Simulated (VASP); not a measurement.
Wanted: the native input for a VASP 6.6.1 run.

* Task: single point
* Functional: LDA
* Potentials or basis: VASP PAW LDA potentials, release 64 (Mg, O, H)
* Cutoff: 520 eV
* k mesh: 4 × 4 × 4
* Occupations: fermi-dirac, width 0.1 eV
* Spin: no spin polarisation
* Dipole correction: no
* Further INCAR settings: ALGO = Normal; EDIFF = 1e-06; NBANDS = 26

The structure of Mg4HO4 (a cell with a defect) lies in POSCAR:

```
Mg4HO4
1.0
    0.0000000000      4.2170000000      4.2170000000
    4.2170000000      0.0000000000      4.2170000000
    2.1085000000      2.1085000000      0.0000000000
Mg O H
4 4 1
Direct
    0.0000000000      0.0000000000      0.0000000000
    0.0000000000      0.5000000000      0.0000000000
    0.5000000000      0.0000000000      0.0000000000
    0.5000000000      0.5000000000      0.0000000000
    0.2500000000      0.2500000000      0.5000000000
    0.2500000000      0.7500000000      0.5000000000
    0.7500000000      0.2500000000      0.5000000000
    0.7500000000      0.7500000000      0.5000000000
    0.0442482808      0.0442482808      0.4115034385
```

The input as run:

INCAR

```
SYSTEM = Mg4HO4
ALGO = Normal ; EDIFF = 1E-6
ENCUT = 520 ; GGA_COMPAT = .FALSE.
ISIF = 2 ; ISMEAR = -1
LASPH = .TRUE. ; LCHARG = .FALSE.
LREAL = .FALSE. ; LWAVE = .FALSE.
NBANDS = 26 ; NELM = 120
PREC = Accurate ; SIGMA = 0.1
```

KPOINTS

```
k-points
0
G
  4 4 4
  0 0 0
```

Potentials or basis: VASP PAW LDA potentials, release 64 (Mg, O, H).

Command:

```sh
$ cat potpaw_LDA.64/Mg/POTCAR potpaw_LDA.64/O/POTCAR potpaw_LDA.64/H/POTCAR > POTCAR
$ mpirun -np 1 vasp_std > vasp.out
```

It gave:

- Pressure: 9.0 GPa
- Largest force: 2.385 eV/Å
- Band gap on the k mesh: zero (an odd number of electrons rules out a gap without spin polarisation)

Caveat: the k points lie up to 0.53 Å⁻¹ apart, too coarse for converged energies and pressures of a metal; an odd number of electrons without spin polarisation forces a metal; a magnetic or distorted state may lie lower.

Wall time 76 s on 1 thread of Intel Xeon 8481C (shared host), peak memory 0.2 GiB.
